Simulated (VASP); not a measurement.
The system is AgBr.

```
Ag Br
1.0
     0.00000    2.87015    2.87015
     2.87015    0.00000    2.87015
     2.87015    2.87015    0.00000
Ag Br
1 1
Direct
  0.00000 0.00000 0.00000
  0.50000 0.50000 0.50000
```

Program: VASP 6.6.1. Alike in all runs: task single point; potentials or basis VASP PAW PBE potentials, release 64 (Ag, Br); no spin polarisation; cell as given; k mesh 8 × 8 × 8; cutoff (eV) 500; smearing fermi-dirac 0.05 eV.

**Question.** Order these runs on this cell by their band gap on the k mesh, lowest first.
A. level BLYP+D4
B. level SVWN5
C. level PBE+U; U Ag d U = 3.5 eV

**Answer.** B (0.38 eV), A (0.75 eV), C (1.28 eV).

Caveats: semilocal functionals underestimate gaps, and a narrow one can read as zero (at least some runs); the cell stands under tension (at least some runs).

A k mesh can miss the band edges.

Wall time of the runs with 2 atoms in the input: SVWN5 single point, 34 s; PBE+U single point, 36 s; BLYP+D4 single point, 53 s. They ran on one MPI rank of Intel Xeon 8259CL. This isn't a like-for-like benchmark. The hosts were shared, so the times are rough.
